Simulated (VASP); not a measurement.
Wanted: the native input for a VASP 6.6.1 run.

```
Task                   : single point
Functional             : LDA
Potentials or basis    : VASP PAW LDA potentials, release 64 (Sr_sv, Cu, Se, O)
Cutoff                 : 600 eV
k mesh                 : 4 × 4 × 2
Occupations            : methfessel-paxton, width 0.15 eV
Spin                   : no spin polarisation
Dipole correction      : no
Further INCAR settings : ALGO = Normal; EDIFF = 1e-06; NBANDS = 34
```

The structure of Sr2CuSeO2 lies in POSCAR:

```
Sr2CuSeO2
1.0
    3.9513880000      0.0000000000      0.0000000000
    0.0000000000      3.9513880000      0.0000000000
    0.0000000000      0.0000000000      6.9866850000
Sr Cu Se O
2 1 1 2
Direct
    0.0000000000      0.0000000000      0.2425250000
    0.0000000000      0.0000000000      0.7574750000
    0.5000000000      0.5000000000      0.0000000000
    0.5000000000      0.5000000000      0.5000000000
    0.0000000000      0.5000000000      0.0000000000
    0.5000000000      0.0000000000      0.0000000000
```

The input as run:

INCAR

```
PREC = Accurate
ENCUT = 600
EDIFF = 1E-6
ISMEAR = 1
SIGMA = 0.15
LREAL = F
LASPH = T
NELM = 120
ALGO = Normal
ISIF = 2
LWAVE = F
LCHARG = T
GGA = CA
LELF = T
LVHAR = T
NBANDS = 34
GGA_COMPAT = F
```

KPOINTS

```
regular mesh
0
Gamma
  4 4 2
```

Potentials or basis: VASP PAW LDA potentials, release 64 (Sr_sv, Cu, Se, O).

Launch:

```bash
$ cat potpaw_LDA.64/Sr_sv/POTCAR potpaw_LDA.64/Cu/POTCAR potpaw_LDA.64/Se/POTCAR potpaw_LDA.64/O/POTCAR > POTCAR
$ mpirun -np 1 vasp_std > vasp.out
```

It gave:

The pressure is -6.7 GPa. The largest force is 0.307 eV/Å. The band gap on the k mesh is zero (an odd number of electrons rules out a gap without spin polarisation).

Caveat: the k points lie up to 0.45 Å⁻¹ apart, too coarse for converged energies and pressures of a metal; an odd number of electrons without spin polarisation forces a metal; a magnetic or distorted state may lie lower; semilocal functionals often make such compounds metallic where correlation or magnetic order opens a gap, which also shifts bond lengths.

Run time: 59 s on 1 thread of Intel(R) Xeon(R) Processor (Emerald Rapids), with other jobs on the host, peak memory 0.23 GiB.
